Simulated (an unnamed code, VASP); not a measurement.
## NaCl in VASP and in the unnamed code

```
Na Cl
1.0
     0.00000    3.03184    3.03184
     3.03184    0.00000    3.03184
     3.03184    3.03184    0.00000
Na Cl
1 1
Cartesian
  0.0000 0.0000 0.0000
  3.0318 3.0318 3.0318
```

Alike in both runs: task single point; functional PBE; k mesh 6 × 6 × 6; occupations gaussian, width 0.02 eV; no spin polarisation.

|  | VASP | unnamed code |
| --- | --- | --- |
| version | VASP 6.6.1 | unnamed code |
| potentials or method | VASP PAW PBE potentials, release 64 (Na_pv, Cl) | scalar-relativistic, plane waves, PAW |
| plane-wave cutoff (eV) | 500 | 420 |
| valence electrons in the cell | 14 | 16 |

|  | VASP | unnamed code | unnamed code less VASP |
| --- | --- | --- | --- |
| gap on the k mesh at the Fermi level (eV) | 4.38 | 4.38 | +0.001 |
| least direct gap on the mesh (eV) | 4.38 | 4.38 | +0.001 |
| pressure (GPa) | -2.9 | -2.9 | +0.05 |

With one functional, cell and mesh, what is left measures potentials, basis and numerics. VASP's potentials hold 14 valence electrons a cell and the unnamed code's 16, so a difference there can come from the potentials and not from the codes.

How long it took:

- unnamed code: 1.7 s of wall time on 1 thread (processor not recorded), started by `dft run input.yaml --threads 1 --pin off --max-ram 1331MiB --backend cpu --events-out ev --progress --plain --runs-dir out`.

Each time is that of a single run on a shared host, so it is rough. A time includes anything else that the run computed. The unnamed code was a development build.
